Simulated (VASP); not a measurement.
# CsI (Fm-3m) in VASP: electric field gradients with PBEsol

Aim: the electric field gradients of CsI with PBEsol.

Program: VASP 6.6.1. These are calculated values, not measurements. Logs are shortened: lines on timing, memory, paths and dates and some standing lists are left out, and cuts for length are marked.

**1. The cell of the first run**

The structure is cubic, space group Fm-3m (No. 225). The conventional cell has a = 7.776 Å, b = 7.776 Å, c = 7.776 Å, α = 90.00°, β = 90.00°, γ = 90.00°. Within 5.1 Å of Cs (site symmetry m-3m) lie 6 I at 3.89 Å. Within 5.1 Å of I (site symmetry m-3m) lie 6 Cs at 3.89 Å.

**2. Electric field gradients, PBEsol**

File INCAR:

```
PREC = Accurate ; ENCUT = 400
EDIFF = 1E-8 ; ISMEAR = 0
SIGMA = 0.1 ; LREAL = F
LASPH = T ; NELM = 120
ALGO = Normal ; ISIF = 2
LWAVE = F ; LCHARG = F
GGA = PS ; LEFG = T
NBANDS = 15 ; GGA_COMPAT = F
```

File KPOINTS:

```
Automatic mesh
0
Gamma
  4 4 4
```

File POSCAR:

```
CsI
1.0
    0.0000000000      3.8880853703      3.8880853703
    3.8880853703      0.0000000000      3.8880853703
    3.8880853703      3.8880853703      0.0000000000
Cs I
1 1
Direct
    0.0000000000      0.0000000000      0.0000000000
    0.5000000000      0.5000000000      0.5000000000
```

Potentials or basis: VASP PAW PBE potentials, release 64 (Cs_sv, I).

Started as:

```sh
$ cat potpaw_PBE.64/Cs_sv/POTCAR potpaw_PBE.64/I/POTCAR > POTCAR
$ mpirun -np 1 vasp_std > vasp.out
```

OUTCAR:

```text
PREC = Accurate
   ENCUT = 400
   EDIFF = 1E-8
   ISMEAR = 0
   LREAL = F
   LASPH = T
   NELM = 120
   ISIF = 2
   GGA = PS

 ion  position               nearest neighbor table
   1  0.000  0.000  0.000-
   2  0.500  0.500  0.500-

  LATTYP: Found a face centered cubic cell.
 ALAT       =     7.7761707406

  Lattice vectors:

 A1 = (   0.0000000000,   3.8880853703,   3.8880853703)
 A2 = (   3.8880853703,   0.0000000000,   3.8880853703)
 A3 = (   3.8880853703,   3.8880853703,   0.0000000000)

Analysis of symmetry for initial positions (statically):
=====================================================================
 Subroutine PRICEL returns:
 Original cell was already a primitive cell.

 Routine SETGRP: Setting up the symmetry group for a
 face centered cubic supercell.

 Subroutine GETGRP returns: Found 48 space group operations
 (whereof 48 operations were pure point group operations)
 out of a pool of 48 trial point group operations.

The static configuration has the point symmetry O_h .

Analysis of symmetry for dynamics (positions and initial velocities):
=====================================================================
 Subroutine PRICEL returns:
 Original cell was already a primitive cell.

 Routine SETGRP: Setting up the symmetry group for a
 face centered cubic supercell.

 Subroutine GETGRP returns: Found 48 space group operations
 (whereof 48 operations were pure point group operations)
 out of a pool of 48 trial point group operations.

The dynamic configuration has the point symmetry O_h .

 Subroutine INISYM returns: Found 48 space group operations
 (whereof 48 operations are pure point group operations),
 and found     1 'primitive' translations

----------------------------------------------------------------------------------------

                                     Primitive cell

  volume of cell :     117.5540

  direct lattice vectors                    reciprocal lattice vectors
     0.000000000  3.888085370  3.888085370    -0.128597999  0.128597999  0.128597999
     3.888085370  0.000000000  3.888085370     0.128597999 -0.128597999  0.128597999
     3.888085370  3.888085370  0.000000000     0.128597999  0.128597999 -0.128597999

  length of vectors
     5.498583062  5.498583062  5.498583062     0.222738269  0.222738269  0.222738269

  position of ions in fractional coordinates (direct lattice)
     0.000000000  0.000000000  0.000000000
     0.500000000  0.500000000  0.500000000

  ion indices of the primitive-cell ions
   primitive index   ion index
                 1           1
                 2           2

----------------------------------------------------------------------------------------

 KPOINTS: Automatic mesh

Automatic generation of k-mesh.
 Grid dimensions read from file:
 generate k-points for:    4    4    4

 Generating k-lattice:

  Cartesian coordinates                     Fractional coordinates (reciprocal lattice)
    -0.032149500  0.032149500  0.032149500     0.250000000  0.000000000  0.000000000
     0.032149500 -0.032149500  0.032149500     0.000000000  0.250000000  0.000000000
     0.032149500  0.032149500 -0.032149500     0.000000000  0.000000000  0.250000000

  Length of vectors
     0.055684567  0.055684567  0.055684567

  Shift w.r.t. Gamma in fractional coordinates (k-lattice)
     0.000000000  0.000000000  0.000000000

 Subroutine IBZKPT returns following result:
 ===========================================

 Found      8 irreducible k-points:

 Following reciprocal coordinates:
            Coordinates               Weight
  0.000000  0.000000  0.000000      1.000000
  0.250000  0.000000  0.000000      8.000000
  0.500000  0.000000  0.000000      4.000000
  0.250000  0.250000  0.000000      6.000000
  0.500000  0.250000  0.000000     24.000000
 -0.250000  0.250000  0.000000     12.000000
  0.500000  0.500000  0.000000      3.000000
 -0.250000  0.500000  0.250000      6.000000
   k-points           NKPTS =      8   k-points in BZ     NKDIM =      8   number of bands    NBANDS=     15
   number of dos      NEDOS =    301   number of ions     NIONS =      2
   total plane-waves  NPLWV =  46656
   dimension x,y,z NGX =    36 NGY =   36 NGZ =   36
   dimension x,y,z NGXF=    72 NGYF=   72 NGZF=   72
   ions per type =               1   1
   NGX,Y,Z   is equivalent  to a cutoff of  10.88, 10.88, 10.88 a.u.
   NGXF,Y,Z  is equivalent  to a cutoff of  21.77, 21.77, 21.77 a.u.
 SYSTEM =  unknown system
   PREC   = accura    normal or accurate (medium, high low for compatibility)
   ISTART =      0    job   : 0-new  1-cont  2-samecut
   ICHARG =      2    charge: 1-file 2-atom 10-const
   ISPIN  =      1    spin polarized calculation?
   LNONCOLLINEAR =      F non collinear calculations
   LSORBIT =      F    spin-orbit coupling
   LASPH  =      T    aspherical Exc in radial PAW
   ENCUT  =  400.0 eV  29.40 Ry    5.42 a.u.   8.97  8.97  8.97*2*pi/ulx,y,z
   NELM   =    120;   NELMIN=  2; NELMDL= -5     # of ELM steps
   EDIFF  = 0.1E-07   stopping-criterion for ELM
   LREAL  =      F    real-space projection
   EDIFFG = 0.1E-06   stopping-criterion for IOM
   NSW    =      0    number of steps for IOM
   IBRION =     -1    ionic relax: 0-MD 1-quasi-New 2-CG
   NFREE  =      0    steps in history (QN), initial steepest desc. (CG)
   ISIF   =      2    stress and relaxation
   ISYM   =      2    0-nonsym 1-usesym 2-fastsym
   POTIM  = 0.5000    time-step for ionic-motion
   TEBEG  =    0.0;   TEEND  =   0.0 temperature during run
   PSTRESS=    0.0 pullay stress
   NELECT =      16.0000    total number of electrons
   NUPDOWN=      -1.0000    fix difference up-down
   EMIN   =  10.00;   EMAX   =-10.00  energy-range for DOS
   EFERMI =   0.00;   METHOD = LEGACY
   ISMEAR =     0;   SIGMA  =   0.10  broadening in eV -4-tet -1-fermi 0-gaus
   EFERMI_NEDOS =   21; number of points for ismear=-14 and -15
   IALGO  =     38    algorithm
   IMIX   =      4    mixing-type and parameters
     AMIX     =   0.40;   BMIX     =  1.00
     AMIX_MAG =   1.60;   BMIX_MAG =  1.00
  volume/ion in A,a.u.               =      58.78       396.65
  Fermi-wavevector in a.u.,A,eV,Ry     =   0.842110  1.591358  9.648571  0.709150
  Thomas-Fermi vector in A             =   1.956764
   LORBIT       =      0    0 simple, 1 ext, 2 COOP (PROOUT), +10 PAW based schemes
   GGA     = PS    functional components
   LHFCALC =     F    Hartree Fock is set to
   AEXX    =    0.0000 exact exchange contribution
   IVDW    =     0    specifies the selected vdW correction
   LEPSILON=     F    determine dielectric tensor
   LRPA    =     F    only Hartree local field effects (RPA)
 non-spin polarized calculation
 Gauss-broadening in eV      SIGMA  =   0.10
  energy-cutoff  :      400.00
  volume of cell :      117.55
 maximum number of plane-waves:      2148
   NGX = 17   NGY = 17   NGZ = 17

 number of electron      15.9999997 magnetization

 Free energy of the ion-electron system (eV)
  ---------------------------------------------------
  ext. energy  EPLUGINS =         0.00000000
  ---------------------------------------------------
  free energy    TOTEN  =        -5.75947835 eV

  energy without entropy =       -5.75947835  energy(sigma->0) =       -5.75947835

 E-fermi :  -0.2679     XC(G=0):  -6.9268

 val. band max:       -0.7938665529   @ k =   0.0000   0.0000   0.0000
 cond. band min:       3.0059337376   @ k =   0.0000   0.0000   0.0000
 fundamental gap:      3.7998002905
 Fermi energy:        -0.2679368016

 k-point     1 :       0.0000    0.0000    0.0000
  band No.  band energies     occupation
      1     -20.7131      2.00000
      2     -11.0230      2.00000
      3      -7.4950      2.00000
      4      -7.4950      2.00000
      5      -7.4950      2.00000
      6      -0.7939      2.00000
      7      -0.7939      2.00000
      8      -0.7939      2.00000
      9       3.0059      0.00000
     10       4.8176      0.00000
     11       4.8176      0.00000
     12       4.8176      0.00000
     13       5.3720      0.00000
     14       5.3720      0.00000
     15       7.9248      0.00000

 k-point     2 :       0.2500    0.0000    0.0000
  band No.  band energies     occupation
      1     -20.7090      2.00000
      2     -11.0435      2.00000
      3      -7.4967      2.00000
      4      -7.4967      2.00000
      5      -7.4735      2.00000
      6      -1.2519      2.00000
      7      -0.9768      2.00000
      8      -0.9768      2.00000
      9       4.0685      0.00000
     10       4.8592      0.00000
     11       5.3927      0.00000
     12       5.3927      0.00000
     13       6.1827      0.00000
     14       6.1827      0.00000
     15       9.0420      0.00000

 k-point     3 :       0.5000    0.0000    0.0000
  band No.  band energies     occupation
      1     -20.7050      2.00000
      2     -11.0637      2.00000
      3      -7.4983      2.00000
      4      -7.4983      2.00000
      5      -7.4521      2.00000
      6      -1.6039      2.00000
      7      -1.1412      2.00000
      8      -1.1412      2.00000
      9       4.9871      0.00000
     10       5.5068      0.00000
     11       6.5499      0.00000
     12       6.5499      0.00000
     13       7.3904      0.00000
     14       7.3904      0.00000
     15       8.0311      0.00000

 k-point     4 :       0.2500    0.2500    0.0000
  band No.  band energies     occupation
      1     -20.7078      2.00000
      2     -11.0292      2.00000
      3      -7.5292      2.00000
      4      -7.5292      2.00000
      5      -7.4922      2.00000
      6      -1.3084      2.00000
      7      -0.8617      2.00000
      8      -0.8617      2.00000
      9       4.0300      0.00000
     10       4.0709      0.00000
     11       5.7136      0.00000
     12       6.0216      0.00000
     13       6.0216      0.00000
     14       6.9683      0.00000
     15       8.8278      0.00000

 k-point     5 :       0.5000    0.2500    0.0000
  band No.  band energies     occupation
      1     -20.7039      2.00000
      2     -11.0282      2.00000
      3      -7.5779      2.00000
      4      -7.5315      2.00000
      5      -7.5146      2.00000
      6      -1.3077      2.00000
      7      -1.0781      2.00000
      8      -1.0188      2.00000
      9       4.3289      0.00000
     10       5.3015      0.00000
     11       6.4550      0.00000
     12       6.6321      0.00000
     13       6.6603      0.00000
     14       7.0112      0.00000
     15       7.7380      0.00000

 k-point     6 :      -0.2500    0.2500    0.0000
  band No.  band energies     occupation
      1     -20.7051      2.00000
      2     -11.0426      2.00000
      3      -7.5721      2.00000
      4      -7.4990      2.00000
      5      -7.4681      2.00000
      6      -1.4422      2.00000
      7      -1.1247      2.00000
      8      -0.9640      2.00000
      9       4.8481      0.00000
     10       4.9329      0.00000
     11       5.8539      0.00000
     12       6.0330      0.00000
     13       6.7844      0.00000
     14       7.7408      0.00000
     15       7.9092      0.00000

 k-point     7 :       0.5000    0.5000    0.0000
  band No.  band energies     occupation
      1     -20.7028      2.00000
      2     -10.9916      2.00000
      3      -7.6666      2.00000
      4      -7.5639      2.00000
      5      -7.5639      2.00000
      6      -1.0952      2.00000
      7      -0.8928      2.00000
      8      -0.8928      2.00000
      9       3.5994      0.00000
     10       5.0172      0.00000
     11       6.1611      0.00000
     12       6.5357      0.00000
     13       7.0166      0.00000
     14       7.5616      0.00000
     15       7.5616      0.00000

 k-point     8 :      -0.2500    0.5000    0.2500
  band No.  band energies     occupation
      1     -20.7027      2.00000
      2     -11.0131      2.00000
      3      -7.6153      2.00000
      4      -7.6153      2.00000
      5      -7.4761      2.00000
      6      -1.2350      2.00000
      7      -1.0212      2.00000
      8      -1.0212      2.00000
      9       4.8474      0.00000
     10       4.8474      0.00000
     11       5.8489      0.00000
     12       5.9683      0.00000
     13       7.5888      0.00000
     14       7.8803      0.00000
     15       8.1422      0.00000

------------------------ aborting loop because EDIFF is reached ----------------------------------------

  FORCE on cell =-STRESS in cart. coord.  units (eV):
  Direction    XX          YY          ZZ          XY          YZ          ZX
  --------------------------------------------------------------------------------------
  -------------------------------------------------------------------------------------
  Total       -0.3282450     -0.3282450     -0.3282450     -0.0000000     -0.0000000      0.0000000
  in kB       -4.4737459     -4.4737459     -4.4737459     -0.0000000     -0.0000000      0.0000000
  external PRESSURE =      -4.4737459 kB  Pullay stress =       0.0000000 kB

 VOLUME and BASIS-vectors are now :
 -----------------------------------------------------------------------------
  energy-cutoff  :      400.00
  volume of cell :      117.55
      direct lattice vectors                 reciprocal lattice vectors
     0.000000000  3.888085370  3.888085370    -0.128597999  0.128597999  0.128597999
     3.888085370  0.000000000  3.888085370     0.128597999 -0.128597999  0.128597999
     3.888085370  3.888085370  0.000000000     0.128597999  0.128597999 -0.128597999

 POSITION                                       TOTAL-FORCE (eV/Angst)
 -----------------------------------------------------------------------------------
      0.00000      0.00000      0.00000         0.000000     -0.000000     -0.000000
      3.88809      3.88809      3.88809        -0.000000      0.000000      0.000000
 -----------------------------------------------------------------------------------
    total drift:                                0.000000      0.000000      0.000000

  FREE ENERGIE OF THE ION-ELECTRON SYSTEM (eV)
  ---------------------------------------------------
  free  energy   TOTEN  =        -5.7594783473 eV

  energy  without entropy=       -5.7594783473  energy(sigma->0) =       -5.75947835

 Electric field gradients (V/A^2)
---------------------------------------------------------------------
 ion       V_xx      V_yy      V_zz      V_xy      V_xz      V_yz
---------------------------------------------------------------------
   1       0.000     0.000     0.000    -0.001    -0.001    -0.001
   2      -0.000    -0.000    -0.000     0.001     0.001     0.001
---------------------------------------------------------------------

 Electric field gradients after diagonalization (V/A^2)
 (convention: |V_zz| > |V_xx| > |V_yy|)
----------------------------------------------------------------------
 ion       V_xx      V_yy      V_zz     asymmetry (V_yy - V_xx)/ V_zz
----------------------------------------------------------------------
   1       0.001     0.001    -0.001       0.000
   2      -0.001    -0.001     0.001       0.000
----------------------------------------------------------------------

           NMR quadrupolar parameters

 Cq : quadrupolar parameter    Cq=e*Q*V_zz/h
 eta: asymmetry parameters     (V_yy - V_xx)/ V_zz
 Q  : nuclear electric quadrupole moment in mb (millibarn)
----------------------------------------------------------------------
 ion       Cq(MHz)       eta       Q (mb)
----------------------------------------------------------------------
   1      -0.000       0.000       1.000
   2       0.000       0.000       1.000
----------------------------------------------------------------------
```

It took 11 s on 1 thread of Intel Xeon Platinum 8488C (Sapphire Rapids), shared host; peak memory 0.2 GiB.

What came out:

| Item | Value |
| --- | --- |
| Free energy | -5.7595 eV |
| Pressure | -0.4 GPa |
| Band gap on the k mesh | 3.80 eV |
| Largest electric field gradient by atom | zero within the noise of the run |

Caveat: the PAW data sets were made with another functional, which shifts forces and pressure a little; spin-orbit coupling is left out, which moves the levels of the heavy elements.
